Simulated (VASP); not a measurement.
Write the native input for VASP 6.6.1 that does the following.

```
Task                   : single point
Functional             : PBE
Potentials or basis    : VASP PAW PBE potentials, release 64 (K_sv, Ge_d)
Cutoff                 : 620 eV
k mesh                 : 4 × 4 × 4
Occupations            : gaussian, width 0.1 eV
Spin                   : no spin polarisation
Dipole correction      : no
Second try             : not_converged
Further INCAR settings : ALGO = All; EDIFF = 1e-06; NBANDS = 41
```

The structure of K2Ge lies in POSCAR:

```
K2Ge
1.0
    0.0000000000      4.7236045900      4.7236045900
    4.7236045900      0.0000000000      4.7236045900
    4.7236045900      4.7236045900      0.0000000000
K Ge
4 2
Direct
    0.6250000000      0.6250000000      0.6250000000
    0.1250000000      0.6250000000      0.6250000000
    0.6250000000      0.6250000000      0.1250000000
    0.6250000000      0.1250000000      0.6250000000
    0.0000000000      0.0000000000      0.0000000000
    0.2500000000      0.2500000000      0.2500000000
```

The cell was generated, and may not be a known phase.

These files were run (other wordings do the same):

INCAR

```
PREC = Accurate
ENCUT = 620
EDIFF = 1E-6
ISMEAR = 0
SIGMA = 0.1
LREAL = F
LASPH = T
NELM = 300
ALGO = All
ISIF = 2
LWAVE = F
LCHARG = F
GGA = PE
NBANDS = 41
GGA_COMPAT = F
ISEARCH = 1
KPAR = 4
```

KPOINTS

```
regular mesh
0
Gamma
  4 4 4
```

Potentials or basis: VASP PAW PBE potentials, release 64 (K_sv, Ge_d).

Command:

```sh
$ cat potpaw_PBE.64/K_sv/POTCAR potpaw_PBE.64/Ge_d/POTCAR > POTCAR
$ mpirun -np 4 vasp_std > vasp.out
```

Results of the run:

```yaml
Pressure: 0.8 GPa
Band_gap_on_the_k_mesh: zero (filled and empty bands touch)
```

Wall time 120 s on 4 MPI ranks on Intel(R) Xeon(R) Platinum 8488C (Sapphire Rapids), with other jobs on the host, peak memory 0.49 GiB a rank.
